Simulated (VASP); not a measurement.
# Mg2BeS3 (Cmmm) in VASP: relaxation of cell and atoms with PBE

Aim: the relaxation of cell and atoms of Mg2BeS3 with PBE.

Everything below comes from runs of VASP 6.6.1. Logs are shortened: lines on timing, memory, paths and dates and some standing lists are left out, and cuts for length are marked.

## Step 1: The cell of the first run

The structure is orthorhombic, space group Cmmm (No. 65). Conventional cell: a = 4.894 Å, b = 10.865 Å, c = 3.825 Å, α = 90.00°, β = 90.00°, γ = 90.00°. Mg (site symmetry m2m) has 5 S at 2.13 to 2.56 Å within 2.8 Å. Within 3.2 Å of Be (site symmetry mmm) lie 6 S at 2.45 to 2.50 Å. S (site symmetry m2m) has 3 Mg at 2.13 to 2.45 Å and 2 Be at 2.50 Å within 2.8 Å. S (site symmetry mmm) has 2 Be at 2.45 Å and 4 Mg at 2.56 Å within 3.2 Å.

The cell was generated, and may not be a known phase.

## Step 2: Relaxation of cell and atoms, PBE

Contents of INCAR:

```
SYSTEM = Mg2BeS3
  PREC = Accurate
  ENCUT = 600
  EDIFF = 1E-7
  ISMEAR = 0
  SIGMA = 0.15
  LREAL = .False.
  LASPH = .True.
  NELM = 120
  ALGO = Normal
  ISIF = 3
  LWAVE = .False.
  LCHARG = .False.
  GGA = PE
  IBRION = 2
  NSW = 36
  EDIFFG = -0.08
  GGA_COMPAT = .False.
  NELMIN = 4
```

Contents of KPOINTS:

```
regular mesh
0
Gamma
  3 3 3
  0 0 0
```

Contents of POSCAR:

```
Mg2BeS3
1.0
    2.4469647000     -5.4324973700      0.0000000000
    2.4469647000      5.4324973700      0.0000000000
    0.0000000000      0.0000000000      3.8247327200
Mg Be S
2 1 3
Direct
    0.6562623200      0.3437376800      0.5000000000
    0.3437376800      0.6562623200      0.5000000000
    0.0000000000      0.0000000000      0.0000000000
    0.1478336900      0.8521663100      0.5000000000
    0.8521663100      0.1478336900      0.5000000000
    0.5000000000      0.5000000000      0.0000000000
```

Potentials or basis: VASP PAW PBE potentials, release 64 (Mg, Be, S).

Launch:

```console
$ cat potpaw_PBE.64/Mg/POTCAR potpaw_PBE.64/Be/POTCAR potpaw_PBE.64/S/POTCAR > POTCAR
$ mpirun -np 1 vasp_std > vasp.out
```

OUTCAR:

```text
SYSTEM = Mg2BeS3
   PREC = Accurate
   ENCUT = 600
   EDIFF = 1E-7
   ISMEAR = 0
   LREAL = .False.
   LASPH = .True.
   NELM = 120
   ISIF = 3
   GGA = PE
   IBRION = 2
   NSW = 36
   EDIFFG = -0.08
   NELMIN = 4

 ion  position               nearest neighbor table
   1  0.656  0.344  0.500-   5 2.13   4 2.45   4 2.45   6 2.56   6 2.56   2 3.18   2 3.18   2 3.40

   2  0.344  0.656  0.500-   4 2.13   5 2.45   5 2.45   6 2.56   6 2.56   1 3.18   1 3.18   1 3.40

   3  0.000  0.000  0.000-   6 2.45   6 2.45   4 2.50   4 2.50   5 2.50   5 2.50
   4  0.148  0.852  0.500-   2 2.13   1 2.45   1 2.45   3 2.50   3 2.50
   5  0.852  0.148  0.500-   1 2.13   2 2.45   2 2.45   3 2.50   3 2.50
   6  0.500  0.500  0.000-   3 2.45   3 2.45   1 2.56   1 2.56   2 2.56   2 2.56

  LATTYP: Found a base centered orthorhombic cell.
 ALAT       =     4.8939294000
 B/A-ratio  =     2.2200963381
 C/A-ratio  =     0.7815259288

  Lattice vectors:

 A1 = (   2.4469647000,  -5.4324973700,   0.0000000000)
 A2 = (   2.4469647000,   5.4324973700,   0.0000000000)
 A3 = (   0.0000000000,   0.0000000000,   3.8247327200)

Analysis of symmetry for initial positions (statically):
=====================================================================
 Subroutine PRICEL returns:
 Original cell was already a primitive cell.

 Routine SETGRP: Setting up the symmetry group for a
 base centered orthorhombic supercell.

 Subroutine GETGRP returns: Found  8 space group operations
 (whereof  8 operations were pure point group operations)
 out of a pool of  8 trial point group operations.

The static configuration has the point symmetry D_2h.

Analysis of symmetry for dynamics (positions and initial velocities):
=====================================================================
 Subroutine PRICEL returns:
 Original cell was already a primitive cell.

 Routine SETGRP: Setting up the symmetry group for a
 base centered orthorhombic supercell.

 Subroutine GETGRP returns: Found  8 space group operations
 (whereof  8 operations were pure point group operations)
 out of a pool of  8 trial point group operations.

The dynamic configuration has the point symmetry D_2h.

 Subroutine INISYM returns: Found  8 space group operations
 (whereof  8 operations are pure point group operations),
 and found     1 'primitive' translations

----------------------------------------------------------------------------------------

                                     Primitive cell

  volume of cell :     101.6853

  direct lattice vectors                    reciprocal lattice vectors
     2.446964700 -5.432497370  0.000000000     0.204334783 -0.092038701  0.000000000
     2.446964700  5.432497370  0.000000000     0.204334783  0.092038701  0.000000000
     0.000000000  0.000000000  3.824732720     0.000000000  0.000000000  0.261456178

  length of vectors
     5.958159440  5.958159440  3.824732720     0.224106729  0.224106729  0.261456178

  position of ions in fractional coordinates (direct lattice)
     0.656262320  0.343737680  0.500000000
     0.343737680  0.656262320  0.500000000
     0.000000000  0.000000000  0.000000000
     0.147833690  0.852166310  0.500000000
     0.852166310  0.147833690  0.500000000
     0.500000000  0.500000000  0.000000000

  ion indices of the primitive-cell ions
   primitive index   ion index
                 1           1
                 2           2
                 3           3
                 4           4
                 5           5
                 6           6

----------------------------------------------------------------------------------------

 KPOINTS: regular mesh

Automatic generation of k-mesh.
 Grid dimensions read from file:
 generate k-points for:    3    3    3

 Generating k-lattice:

  Cartesian coordinates                     Fractional coordinates (reciprocal lattice)
     0.068111594 -0.030679567  0.000000000     0.333333333 -0.000000000  0.000000000
     0.068111594  0.030679567  0.000000000    -0.000000000  0.333333333  0.000000000
     0.000000000  0.000000000  0.087152059     0.000000000  0.000000000  0.333333333

  Length of vectors
     0.074702243  0.074702243  0.087152059

  Shift w.r.t. Gamma in fractional coordinates (k-lattice)
     0.000000000  0.000000000  0.000000000

 Subroutine IBZKPT returns following result:
 ===========================================

 Found      8 irreducible k-points:

 Following reciprocal coordinates:
            Coordinates               Weight
  0.000000  0.000000  0.000000      1.000000
  0.333333  0.000000  0.000000      4.000000
  0.333333  0.333333  0.000000      2.000000
 -0.333333  0.333333  0.000000      2.000000
  0.000000  0.000000  0.333333      2.000000
  0.333333  0.000000  0.333333      8.000000
  0.333333  0.333333  0.333333      4.000000
 -0.333333  0.333333  0.333333      4.000000
   k-points           NKPTS =      8   k-points in BZ     NKDIM =      8   number of bands    NBANDS=     16
   number of dos      NEDOS =    301   number of ions     NIONS =      6
   total plane-waves  NPLWV =  73728
   dimension x,y,z NGX =    48 NGY =   48 NGZ =   32
   dimension x,y,z NGXF=    96 NGYF=   96 NGZF=   64
   ions per type =               2   1   3
   NGX,Y,Z   is equivalent  to a cutoff of  13.39, 13.39, 13.91 a.u.
   NGXF,Y,Z  is equivalent  to a cutoff of  26.79, 26.79, 27.82 a.u.
 SYSTEM =  Mg2BeS3
   PREC   = accura    normal or accurate (medium, high low for compatibility)
   ISTART =      0    job   : 0-new  1-cont  2-samecut
   ICHARG =      2    charge: 1-file 2-atom 10-const
   ISPIN  =      1    spin polarized calculation?
   LNONCOLLINEAR =      F non collinear calculations
   LSORBIT =      F    spin-orbit coupling
   LASPH  =      T    aspherical Exc in radial PAW
   ENCUT  =  600.0 eV  44.10 Ry    6.64 a.u.  11.90 11.90  7.64*2*pi/ulx,y,z
   NELM   =    120;   NELMIN=  4; NELMDL= -5     # of ELM steps
   EDIFF  = 0.1E-06   stopping-criterion for ELM
   LREAL  =      F    real-space projection
   EDIFFG = -.8E-01   stopping-criterion for IOM
   NSW    =     36    number of steps for IOM
   IBRION =      2    ionic relax: 0-MD 1-quasi-New 2-CG
   NFREE  =      1    steps in history (QN), initial steepest desc. (CG)
   ISIF   =      3    stress and relaxation
   ISYM   =      2    0-nonsym 1-usesym 2-fastsym
   POTIM  = 0.5000    time-step for ionic-motion
   TEBEG  =    0.0;   TEEND  =   0.0 temperature during run
   PSTRESS=    0.0 pullay stress
   NELECT =      24.0000    total number of electrons
   NUPDOWN=      -1.0000    fix difference up-down
   EMIN   =  10.00;   EMAX   =-10.00  energy-range for DOS
   EFERMI =   0.00;   METHOD = LEGACY
   ISMEAR =     0;   SIGMA  =   0.15  broadening in eV -4-tet -1-fermi 0-gaus
   EFERMI_NEDOS =   21; number of points for ismear=-14 and -15
   IALGO  =     38    algorithm
   IMIX   =      4    mixing-type and parameters
     AMIX     =   0.40;   BMIX     =  1.00
     AMIX_MAG =   1.60;   BMIX_MAG =  1.00
  volume/ion in A,a.u.               =      16.95       114.37
  Fermi-wavevector in a.u.,A,eV,Ry     =   1.011717  1.911868 13.926539  1.023572
  Thomas-Fermi vector in A             =   2.144784
   LORBIT       =      0    0 simple, 1 ext, 2 COOP (PROOUT), +10 PAW based schemes
   GGA     = PE    functional components
   LHFCALC =     F    Hartree Fock is set to
   AEXX    =    0.0000 exact exchange contribution
   IVDW    =     0    specifies the selected vdW correction
   LEPSILON=     F    determine dielectric tensor
   LRPA    =     F    only Hartree local field effects (RPA)
 conjugate gradient relaxation of ions
 non-spin polarized calculation
 Gauss-broadening in eV      SIGMA  =   0.15
  energy-cutoff  :      600.00
  volume of cell :      101.69
 maximum number of plane-waves:      3418
   NGX = 23   NGY = 23   NGZ = 15

--------------------------------------- Ionic step        1  -------------------------------------------

 number of electron      23.9999999 magnetization

 Free energy of the ion-electron system (eV)
  ---------------------------------------------------
  ext. energy  EPLUGINS =         0.00000000
  ---------------------------------------------------
  free energy    TOTEN  =       -23.88813030 eV

  energy without entropy =      -23.88813030  energy(sigma->0) =      -23.88813030

------------------------ aborting loop because EDIFF is reached ----------------------------------------

  FORCE on cell =-STRESS in cart. coord.  units (eV):
  Direction    XX          YY          ZZ          XY          YZ          ZX
  --------------------------------------------------------------------------------------
  -------------------------------------------------------------------------------------
  Total        5.2201511     13.9510121     -2.1830722      0.0000000      0.0000000      0.0000000
  in kB       82.2498923    219.8153327    -34.3969840      0.0000000      0.0000000      0.0000000
  external PRESSURE =      89.2227470 kB  Pullay stress =       0.0000000 kB
[... 105 lines left out ...]
  energy  without entropy=      -24.9385293920  energy(sigma->0) =      -24.93852939

--------------------------------------- Ionic step        4  -------------------------------------------

 number of electron      23.9999998 magnetization

 E-fermi :   3.8169     XC(G=0):  -9.1976

 val. band max:        3.1703682660   @ k =   0.0000   0.0000   0.0000
 cond. band min:       5.5874841378   @ k =  -0.3333   0.3333   0.0000
 fundamental gap:      2.4171158718
 Fermi energy:         3.8169289823

 k-point     1 :       0.0000    0.0000    0.0000
  band No.  band energies     occupation
      1      -9.6013      2.00000
      2      -7.8838      2.00000
      3      -7.7981      2.00000
      4      -0.9399      2.00000
      5      -0.8412      2.00000
      6       0.0445      2.00000
[... 8 lines left out ...]
     15       7.8976      0.00000
     16       9.2298      0.00000
[... 328 lines left out ...]
  energy  without entropy=      -25.0026750826  energy(sigma->0) =      -25.00267508

--------------------------------------- Ionic step        9  -------------------------------------------

 number of electron      24.0000000 magnetization

 Free energy of the ion-electron system (eV)
  ---------------------------------------------------
  ext. energy  EPLUGINS =         0.00000000
  ---------------------------------------------------
  free energy    TOTEN  =       -25.00356934 eV

  energy without entropy =      -25.00356934  energy(sigma->0) =      -25.00356934

 E-fermi :   4.2026     XC(G=0):  -9.3118

 val. band max:        3.5544568715   @ k =   0.0000   0.0000   0.0000
 cond. band min:       5.9034274574   @ k =   0.0000   0.0000   0.3333
 fundamental gap:      2.3489705859
 Fermi energy:         4.2026318175

 k-point     1 :       0.0000    0.0000    0.0000
  band No.  band energies     occupation
      1      -9.5201      2.00000
      2      -7.7699      2.00000
      3      -7.6035      2.00000
      4      -0.9425      2.00000
      5      -0.7459      2.00000
      6       0.0641      2.00000
[... 8 lines left out ...]
     15       8.3703      0.00000
     16       9.6485      0.00000
[... 164 lines left out ...]
  FREE ENERGIE OF THE ION-ELECTRON SYSTEM (eV)
  ---------------------------------------------------
  free  energy   TOTEN  =       -25.0035693369 eV

  energy  without entropy=      -25.0035693369  energy(sigma->0) =      -25.00356934

 reached required accuracy - stopping structural energy minimisation
```

Run time: 97 s. Hardware: 1 thread of Intel Xeon 8481C, shared host; peak memory 0.27 GiB.

Results:

```yaml
Free_energy: -25.0036 eV
Relaxed_volume: 17.83 Å³/atom
Relaxed_cell: a = 6.229 Å, b = 6.229 Å, c = 3.672 Å, α = 90.00°, β = 90.00°, γ = 131.33°
Space_group_after_relaxing_to_0.1_Å: Cmmm (No. 65)
Energy_gained_by_relaxing: 185.9 meV/atom
Ionic_steps: 9
Pressure_after_relaxing: 0.0 GPa
Largest_force_after_relaxing: 0.032 eV/Å
Band_gap_on_the_k_mesh: 2.35 eV (least direct gap 2.66 eV)
```

Forces in eV/Å, atoms in the order of the input:
```
Mg   0.000 -0.032  0.000
Mg   0.000  0.032  0.000
Be   0.000  0.000  0.000
S    0.000  0.002  0.000
S    0.000 -0.002  0.000
S    0.000  0.000  0.000
```

Step by step:
```csv
step,energy change (eV),largest force (eV/Å),pressure (GPa),volume (Å³)
1,0.0000,3.8603,8.92,101.69
2,-0.8561,0.3830,-4.55,115.77
3,-1.0504,0.2624,-1.67,110.06
4,-1.0503,0.2934,-1.54,109.89
5,-1.0956,0.1419,-0.20,107.48
6,-1.1046,0.1200,0.77,105.97
7,-1.1137,0.0956,0.12,106.80
8,-1.1145,0.0848,-0.15,107.17
9,-1.1154,0.0324,-0.01,106.98
```

Final structure:
```
CELL_PARAMETERS angstrom
2.56682 -5.67527 0.00000
2.56682 5.67527 0.00000
0.00000 0.00000 3.67207
ATOMIC_POSITIONS crystal
Mg 0.64773 0.35227 0.50000
Mg 0.35227 0.64773 0.50000
Be 0.00000 0.00000 0.00000
S 0.13443 0.86557 0.50000
S 0.86557 0.13443 0.50000
S 0.50000 0.50000 0.00000
```

Caveat: the k points lie up to 0.57 Å⁻¹ apart in the final cell; the relaxation stopped at a loose force limit of 0.08 eV/Å, so its end isn't a converged minimum. A k mesh can miss the band edges.
